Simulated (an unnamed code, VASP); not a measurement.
Fe3Co2 in VASP and in the unnamed code

The input INCAR:

```
SYSTEM = Fe3Co2
  ALGO = Normal
  EDIFF = 1E-6
  EDIFFG = -0.04
  ENCUT = 600
  GGA = PE
  IBRION = 2
  ISIF = 3
  ISMEAR = 0
  ISPIN = 2
  LASPH = .True.
  LCHARG = .False.
  LMAXMIX = 4
  LORBIT = 11
  LREAL = .False.
  LWAVE = .False.
  MAGMOM = 4 4 4 4 4 4 3 3 3 3
  NELM = 150
  NSW = 90
  PREC = Accurate
  SIGMA = 0.1
```

The input KPOINTS:

```
k-points
0
Gamma
  6 6 1
  0 0 0
```

Contents of POSCAR:

```
Fe3Co2
1.0
    2.5279777200      0.0000000000      0.0000000000
   -1.2639888600      2.1892929300      0.0000000000
    0.0000000000      0.0000000000     19.8449233500
Fe Co
6 4
Direct
    0.3333333300      0.6666666700      0.7500000000
    0.3333333300      0.6666666700      0.1500000000
    0.3333333300      0.6666666700      0.3500000000
    0.6666666700      0.3333333300      0.8500000000
    0.6666666700      0.3333333300      0.2500000000
    0.6666666700      0.3333333300      0.6500000000
    0.3333333300      0.6666666700      0.9500000000
    0.3333333300      0.6666666700      0.5500000000
    0.6666666700      0.3333333300      0.0500000000
    0.6666666700      0.3333333300      0.4500000000
```

Input for the unnamed code:

```yaml
crystal:
  lattice:
    - [2.52797772, 0.0, 0.0]
    - [-1.26398886, 2.18929293, 0.0]
    - [0.0, 0.0, 19.84492335]
  atoms:
    - { symbol: Fe, position: [0.33333333, 0.66666667, 0.75], spin: 4.0 }
    - { symbol: Fe, position: [0.33333333, 0.66666667, 0.15], spin: 4.0 }
    - { symbol: Fe, position: [0.33333333, 0.66666667, 0.35], spin: 4.0 }
    - { symbol: Fe, position: [0.66666667, 0.33333333, 0.85], spin: 4.0 }
    - { symbol: Fe, position: [0.66666667, 0.33333333, 0.25], spin: 4.0 }
    - { symbol: Fe, position: [0.66666667, 0.33333333, 0.65], spin: 4.0 }
    - { symbol: Co, position: [0.33333333, 0.66666667, 0.95], spin: 3.0 }
    - { symbol: Co, position: [0.33333333, 0.66666667, 0.55], spin: 3.0 }
    - { symbol: Co, position: [0.66666667, 0.33333333, 0.05], spin: 3.0 }
    - { symbol: Co, position: [0.66666667, 0.33333333, 0.45], spin: 3.0 }
basis:
  ecutwfc: 420
kpoints:
  mp_grid: { grid: [6, 6, 1] }
hamiltonian:
  xc: pbe
scf:
  occupations: { method: gaussian, width: 0.1 }
  lower_state_search: "off"
output:
  forces: true
  stress: true
  eigenvalues: true
  populations: true
magnetization:
  spin_polarized: true
relax:
  adjacent_minimum: "off"
  f_tol: 0.04
  max_steps: 70
  cell: { stress_tol: 0.4 }
```

Alike in both runs: task relaxation of cell and atoms; functional PBE; k mesh 6 × 6 × 1; occupations gaussian, width 0.1 eV; collinear spin.

|  | VASP | unnamed code |
| --- | --- | --- |
| version | VASP 6.6.1 | unnamed code |
| potentials or method | VASP PAW PBE potentials, release 64 (Fe, Co) | scalar-relativistic, plane waves, PAW |
| plane-wave cutoff (eV) | 600 | 420 |
| valence electrons in the cell | 84 | 164 |

VASP gave:

| Property | Result |
| --- | --- |
| gap on the k mesh at the Fermi level, each at its own relaxed structure (eV) | none |
| net moment per atom (μB) | 2.22 |
| size of the moment on the site where the two differ most (μB) | 1.68 |
| relaxed volume (Å³/atom) | 11.58 |
| relaxed length of the cell vector where the two differ most in proportion (Å) | 21.256 |

Which values does the unnamed code return?

gap on the k mesh at the Fermi level, each at its own relaxed structure (eV): none; net moment per atom (μB): 2.22; size of the moment on the site where the two differ most (μB): 1.74; relaxed volume (Å³/atom): 11.59; relaxed length of the cell vector where the two differ most in proportion (Å): 21.262.

Site moments also hang on the region over which each program counts them. A gap of «none» marks a metal or a gap that the smearing closes. VASP's potentials hold 84 valence electrons a cell and the unnamed code's 164, so a difference there can come from the potentials and not from the codes.

The k mesh is coarse, so the values compare programs but aren't converged. Noted on VASP's run: too few bands were computed for a metal, which touches its energy and stress.

Cost of the runs:

|  | VASP | unnamed code |
| --- | --- | --- |
| wall time | not given | 83 s |
| run on | 1 core | 1 thread |
| processor | Intel Xeon 8259CL | Intel Xeon 6975P-C (Granite Rapids) |
| launch command | `mpirun -np 1 vasp_std > vasp.out` | `dft run input.yaml --threads 1 --pin off --max-ram 2560MiB --backend cpu --events-out ev --progress --plain --runs-dir out` |

Each run was timed once on a shared host, so it is rough. The unnamed code's time covers its whole relaxation, of 8 steps. The unnamed code was a development build. These times show the scale of the cost.
